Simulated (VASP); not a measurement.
# Ta in VASP: a series of runs

The runs below take Ta through single point, with PBEsol.

Everything below comes from runs of VASP 6.6.1. Logs are shortened: lines on timing, memory, paths and dates and some standing lists are left out, and cuts for length are marked.

### 1 The cell of the first run

The cell holds a slab with vacuum, 5 atoms: a = 4.640 Å, b = 4.640 Å, c = 19.789 Å, α = 90.00°, β = 90.00°, γ = 120.00°.

### 2 Single point, PBEsol

File INCAR:

```
SYSTEM = Ta
PREC     = Accurate       ! precision mode
ENCUT    = 520            ! plane-wave cutoff, eV
EDIFF    = 1E-7           ! SCF threshold, eV
ISMEAR   = -1             ! smearing method
SIGMA    = 0.08           ! smearing width, eV
LREAL    = .False.        ! projectors in reciprocal space
LASPH    = .True.         ! aspherical terms in the spheres
NELM     = 100            ! most SCF steps
ALGO     = Normal         ! electronic algorithm
ISIF     = 2              ! what is computed and relaxed
LWAVE    = .False.        ! write WAVECAR
LCHARG   = .False.        ! write CHGCAR
LDIPOL   = .True.       
IDIPOL   = 3            
DIPOL    = 0.5 0.5 0.500
GGA      = PS             ! functional
NBANDS   = 36             ! bands
```

File KPOINTS:

```
regular mesh
0
Gamma
  8 8 1
  0 0 0
```

File POSCAR:

```
Ta
1.0
    4.6404568516      0.0000000000      0.0000000000
   -2.3202284258      4.0187535186      0.0000000000
    0.0000000000      0.0000000000     19.7889000000
Ta
5
Direct
    0.8333333330      0.1666666670      0.4042666053
    0.1666666670      0.8333333330      0.4521333025
    0.5000000000      0.5000000000      0.5000000000
    0.8333333330      0.1666666670      0.5478666975
    0.1666666670      0.8333333330      0.5957333947
```

Potentials or basis: VASP PAW PBE potentials, release 64 (Ta_pv).

Started as:

```bash
$ cat potpaw_PBE.64/Ta_pv/POTCAR > POTCAR
$ mpirun -np 1 vasp_std > vasp.out
```

OUTCAR:

```text
SYSTEM = Ta
   PREC = Accurate
   ENCUT = 520
   EDIFF = 1E-7
   ISMEAR = -1
   LREAL = .False.
   LASPH = .True.
   NELM = 100
   ISIF = 2
   GGA = PS

 ion  position               nearest neighbor table
   1  0.833  0.167  0.404-   2 2.84   2 2.84   4 2.84   2 2.84   3 3.28   3 3.28   3 3.28
   2  0.167  0.833  0.452-   1 2.84   1 2.84   3 2.84   5 2.84   3 2.84   3 2.84   1 2.84   4 3.28
                             4 3.28   4 3.28
   3  0.500  0.500  0.500-   2 2.84   4 2.84   4 2.84   2 2.84   2 2.84   4 2.84   1 3.28   5 3.28
                             5 3.28   1 3.28   1 3.28   5 3.28
   4  0.833  0.167  0.548-   5 2.84   5 2.84   3 2.84   1 2.84   3 2.84   3 2.84   5 2.84   2 3.28
                             2 3.28   2 3.28
   5  0.167  0.833  0.596-   4 2.84   4 2.84   2 2.84   4 2.84   3 3.28   3 3.28   3 3.28

  LATTYP: Found a hexagonal cell.
 ALAT       =     4.6404568516
 C/A-ratio  =     4.2644292648

  Lattice vectors:

 A1 = (   4.6404568516,   0.0000000000,   0.0000000000)
 A2 = (  -2.3202284258,   4.0187535186,   0.0000000000)
 A3 = (   0.0000000000,   0.0000000000,  19.7889000000)

Analysis of symmetry for initial positions (statically):
=====================================================================
 Subroutine PRICEL returns:
 Original cell was already a primitive cell.

 Routine SETGRP: Setting up the symmetry group for a
 hexagonal supercell.

 Subroutine GETGRP returns: Found 12 space group operations
 (whereof  4 operations were pure point group operations)
 out of a pool of 24 trial point group operations.

The static configuration has the point symmetry C_2h.
 The point group associated with its full space group is D_3d.

Analysis of symmetry for dynamics (positions and initial velocities):
=====================================================================
 Subroutine PRICEL returns:
 Original cell was already a primitive cell.

 Routine SETGRP: Setting up the symmetry group for a
 hexagonal supercell.

 Subroutine GETGRP returns: Found 12 space group operations
 (whereof  4 operations were pure point group operations)
 out of a pool of 24 trial point group operations.

The dynamic configuration has the point symmetry C_2h.
 The point group associated with its full space group is D_3d.

 Subroutine INISYM returns: Found 12 space group operations
 (whereof  4 operations are pure point group operations),
 and found     1 'primitive' translations

----------------------------------------------------------------------------------------

                                     Primitive cell

[... 90 lines left out ...]
   TEBEG  =    0.0;   TEEND  =   0.0 temperature during run
   PSTRESS=    0.0 pullay stress
   NELECT =      55.0000    total number of electrons
   NUPDOWN=      -1.0000    fix difference up-down
   EMIN   =  10.00;   EMAX   =-10.00  energy-range for DOS
   EFERMI =   0.00;   METHOD = LEGACY
   ISMEAR =    -1;   SIGMA  =   0.08  broadening in eV -4-tet -1-fermi 0-gaus
   EFERMI_NEDOS =   21; number of points for ismear=-14 and -15
   IALGO  =     38    algorithm
   IMIX   =      4    mixing-type and parameters
     AMIX     =   0.40;   BMIX     =  1.00
     AMIX_MAG =   1.60;   BMIX_MAG =  1.00
  volume/ion in A,a.u.               =      73.81       498.08
  Fermi-wavevector in a.u.,A,eV,Ry     =   0.867970  1.640225 10.250236  0.753371
  Thomas-Fermi vector in A             =   1.986580
   LORBIT       =      0    0 simple, 1 ext, 2 COOP (PROOUT), +10 PAW based schemes
   GGA     = PS    functional components
   LHFCALC =     F    Hartree Fock is set to
   AEXX    =    0.0000 exact exchange contribution
   IVDW    =     0    specifies the selected vdW correction
   LEPSILON=     F    determine dielectric tensor
   LRPA    =     F    only Hartree local field effects (RPA)
 non-spin polarized calculation
  energy-cutoff  :      520.00
  volume of cell :      369.04
 maximum number of plane-waves:      9978
 NGX is ok and might be reduce to    36
   NGX = 17   NGY = 17   NGZ = 73

 number of electron      55.0000007 magnetization

 dipolmoment           0.000000      0.000000      0.000000 electrons x Angstroem

 Free energy of the ion-electron system (eV)
  ---------------------------------------------------
  ext. energy  EPLUGINS =         0.00000000
  ---------------------------------------------------
  free energy    TOTEN  =       -54.98555481 eV

  energy without entropy =      -54.84060019  energy(sigma->0) =      -54.91307750

 E-fermi :  -1.3013     XC(G=0):  -4.3251

 val. band max:       -1.3179150033   @ k =   0.0000   0.0000   0.0000
 cond. band min:      -1.2692885675   @ k =   0.2500   0.2500   0.0000
 fundamental gap:      0.0486264358
 Fermi energy:        -1.3013227199

 k-point     1 :       0.0000    0.0000    0.0000
  band No.  band energies     occupation
      1     -35.8534      2.00000
      2     -35.8465      2.00000
      3     -35.7033      2.00000
      4     -35.7033      2.00000
      5     -35.6726      2.00000
      6     -35.6726      2.00000
[... 379 lines left out ...]
     35       0.6176      0.00000
     36       0.9016      0.00000

------------------------ aborting loop because EDIFF is reached ----------------------------------------

 vacuum level on the upper side and lower side of the slab       (xc-potential included)        -0.103        -0.103

  FORCE on cell =-STRESS in cart. coord.  units (eV):
  Direction    XX          YY          ZZ          XY          YZ          ZX
  --------------------------------------------------------------------------------------
  -------------------------------------------------------------------------------------
  Total      -10.5741906    -10.5741906    -11.7392922      0.0000000     -0.0000000      0.0000000
  in kB      -45.9075328    -45.9075328    -50.9657869      0.0000000     -0.0000000      0.0000000
  external PRESSURE =     -47.5936175 kB  Pullay stress =       0.0000000 kB

 VOLUME and BASIS-vectors are now :
 -----------------------------------------------------------------------------
  energy-cutoff  :      520.00
  volume of cell :      369.04
      direct lattice vectors                 reciprocal lattice vectors
     4.640456852  0.000000000  0.000000000     0.215496024  0.124416687  0.000000000
    -2.320228426  4.018753519  0.000000000     0.000000000  0.248833375  0.000000000
     0.000000000  0.000000000 19.788900000     0.000000000  0.000000000  0.050533380

 POSITION                                       TOTAL-FORCE (eV/Angst)
 -----------------------------------------------------------------------------------
      3.48034      0.66979      7.99999         0.000000     -0.000000      2.585960
     -1.16011      3.34896      8.94722         0.000000      0.000000      1.010171
      1.16011      2.00938      9.89445         0.000000      0.000000     -0.000000
      3.48034      0.66979     10.84168        -0.000000      0.000000     -1.010171
     -1.16011      3.34896     11.78891        -0.000000      0.000000     -2.585960
 -----------------------------------------------------------------------------------
    total drift:                                0.000000      0.000000     -0.000000

  FREE ENERGIE OF THE ION-ELECTRON SYSTEM (eV)
  ---------------------------------------------------
  free  energy   TOTEN  =       -54.9855548074 eV

  energy  without entropy=      -54.8406001942  energy(sigma->0) =      -54.91307750

 vacuum level on the upper side and lower side of the slab         2.246         2.246
```

OSZICAR:

```text
N       E                     dE             d eps       ncg     rms          rms(c)
DAV:   1     0.389404095597E+03    0.38940E+03   -0.29224E+04   936   0.123E+03
DAV:   2    -0.371799874192E+02   -0.42658E+03   -0.41633E+03   868   0.312E+02
DAV:   3    -0.603454141888E+02   -0.23165E+02   -0.22532E+02   920   0.614E+01
[... 18 lines left out ...]
DAV:  22    -0.549855503695E+02   -0.22575E-04   -0.24884E-06   768   0.478E-03    0.607E-04
DAV:  23    -0.549855529493E+02   -0.25798E-05   -0.17198E-07   680   0.147E-03    0.164E-04
DAV:  24    -0.549855544567E+02   -0.15074E-05   -0.79214E-08   624   0.692E-04    0.161E-04
DAV:  25    -0.549855547513E+02   -0.29466E-06   -0.17017E-08   544   0.371E-04    0.136E-04
DAV:  26    -0.549855548074E+02   -0.56074E-07   -0.54274E-09   496   0.315E-04
   1 F= -.54985555E+02 E0= -.54913078E+02  d E =-.144955E+00
```

Wall time 2.2 min (1 thread of AMD EPYC 9R45 (Zen 5), shared host); peak memory 0.46 GiB.

What came out:

* Free energy: -54.9856 eV
* Largest force: 2.586 eV/Å
* Band gap on the k mesh: zero (an odd number of electrons rules out a gap without spin polarisation)

Forces in eV/Å, atoms in the order of the input:
```
Ta   0.000  0.000  2.586
Ta   0.000  0.000  1.010
Ta   0.000  0.000  0.000
Ta   0.000  0.000 -1.010
Ta   0.000  0.000 -2.586
```

Caveat: the PAW data sets were made with another functional, which shifts forces and pressure a little; spin-orbit coupling is left out, which moves the levels of the heavy elements.

### 3 Single point, PBEsol

File INCAR:

```
PREC = Accurate ; ENCUT = 520
EDIFF = 1E-6 ; ISMEAR = -1
SIGMA = 0.08 ; LREAL = F
LASPH = T ; NELM = 60
ALGO = Normal ; ISIF = 2
LWAVE = F ; LCHARG = T
LDIPOL = T ; IDIPOL = 3
DIPOL = 0.5 0.5 0.500 ; GGA = PS
LELF = T ; LVHAR = T
LVACPOTAV = T ; NBANDS = 36
```

File KPOINTS:

```
Automatic mesh
0
Gamma
  8 8 1
```

File POSCAR:

```
Ta
1.0
    4.6404568516      0.0000000000      0.0000000000
   -2.3202284258      4.0187535186      0.0000000000
    0.0000000000      0.0000000000     19.7889000000
Ta
5
Direct
    0.8333333333      0.1666666667      0.4160338701
    0.1666666667      0.8333333333      0.4560264764
    0.5000000000      0.5000000000      0.4999999860
    0.8333333333      0.1666666667      0.5439735287
    0.1666666667      0.8333333333      0.5839661388
```

Potentials or basis: VASP PAW PBE potentials, release 64 (Ta_pv).

Started as:

```bash
$ cat potpaw_PBE.64/Ta_pv/POTCAR > POTCAR
$ mpirun -np 1 vasp_std > vasp.out
```

OUTCAR:

```text
PREC = Accurate
   ENCUT = 520
   EDIFF = 1E-6
   ISMEAR = -1
   LREAL = F
   LASPH = T
   NELM = 60
   ISIF = 2
   GGA = PS

 ion  position               nearest neighbor table
   1  0.833  0.167  0.416-   4 2.53   2 2.79   2 2.79   2 2.79   3 3.15   3 3.15   3 3.15
   2  0.167  0.833  0.456-   5 2.53   1 2.79   1 2.79   1 2.79   3 2.82   3 2.82   3 2.82   4 3.19
                             4 3.19   4 3.19
   3  0.500  0.500  0.500-   2 2.82   2 2.82   2 2.82   4 2.82   4 2.82   4 2.82   1 3.15   1 3.15
                             1 3.15   5 3.15   5 3.15   5 3.15
   4  0.833  0.167  0.544-   1 2.53   5 2.79   5 2.79   5 2.79   3 2.82   3 2.82   3 2.82   2 3.19
                             2 3.19   2 3.19
   5  0.167  0.833  0.584-   2 2.53   4 2.79   4 2.79   4 2.79   3 3.15   3 3.15   3 3.15

[... 585 lines left out ...]
  in kB      -18.1115891    -18.1115891      0.4005908      0.0000000     -0.0000000      0.0000000
  external PRESSURE =     -11.9408625 kB  Pullay stress =       0.0000000 kB

 VOLUME and BASIS-vectors are now :
 -----------------------------------------------------------------------------
  energy-cutoff  :      520.00
  volume of cell :      369.04
      direct lattice vectors                 reciprocal lattice vectors
     4.640456852  0.000000000  0.000000000     0.215496024  0.124416687  0.000000000
    -2.320228426  4.018753519  0.000000000     0.000000000  0.248833375  0.000000000
     0.000000000  0.000000000 19.788900000     0.000000000  0.000000000  0.050533380

 POSITION                                       TOTAL-FORCE (eV/Angst)
 -----------------------------------------------------------------------------------
      3.48034      0.66979      8.23285         0.000000     -0.000000     -0.024370
     -1.16011      3.34896      9.02426        -0.000000      0.000000     -0.022716
      1.16011      2.00938      9.89445        -0.000000     -0.000000      0.000000
      3.48034      0.66979     10.76464         0.000000      0.000000      0.022716
     -1.16011      3.34896     11.55605        -0.000000      0.000000      0.024370
 -----------------------------------------------------------------------------------
    total drift:                                0.000000     -0.000000      0.000386

  FREE ENERGIE OF THE ION-ELECTRON SYSTEM (eV)
  ---------------------------------------------------
  free  energy   TOTEN  =       -55.8053393527 eV

  energy  without entropy=      -55.7082619400  energy(sigma->0) =      -55.75680065

 vacuum level on the upper side and lower side of the slab         2.366         2.365
```

OSZICAR:

```text
N       E                     dE             d eps       ncg     rms          rms(c)
DAV:   1     0.395043263688E+03    0.39504E+03   -0.29489E+04   944   0.123E+03
DAV:   2    -0.371198108627E+02   -0.43216E+03   -0.42179E+03   868   0.315E+02
DAV:   3    -0.609894053054E+02   -0.23870E+02   -0.23147E+02   908   0.634E+01
[... 17 lines left out ...]
DAV:  21    -0.558053225926E+02   -0.48187E-04   -0.52968E-06   688   0.417E-03    0.859E-04
DAV:  22    -0.558053306991E+02   -0.81065E-05   -0.32104E-07   596   0.225E-03    0.318E-04
DAV:  23    -0.558053380991E+02   -0.74000E-05   -0.80271E-07   596   0.158E-03    0.159E-04
DAV:  24    -0.558053391200E+02   -0.10209E-05   -0.94046E-08   568   0.631E-04    0.562E-05
DAV:  25    -0.558053393527E+02   -0.23266E-06   -0.20687E-08   452   0.366E-04
   1 F= -.55805339E+02 E0= -.55756801E+02  d E =-.970774E-01
```

Wall time 2.4 min (1 thread of AMD EPYC 9R45 (Zen 5), shared host); peak memory 0.44 GiB.

Results:

* Free energy: -55.8053 eV
* Largest force: 0.024 eV/Å
* Band gap on the k mesh: zero (an odd number of electrons rules out a gap without spin polarisation)

Forces on the atoms (eV/Å):
```
Ta   0.000  0.000 -0.024
Ta   0.000  0.000 -0.023
Ta   0.000  0.000  0.000
Ta   0.000  0.000  0.023
Ta   0.000  0.000  0.024
```

Caveat: the PAW data sets were made with another functional, which shifts forces and pressure a little; spin-orbit coupling is left out, which moves the levels of the heavy elements.
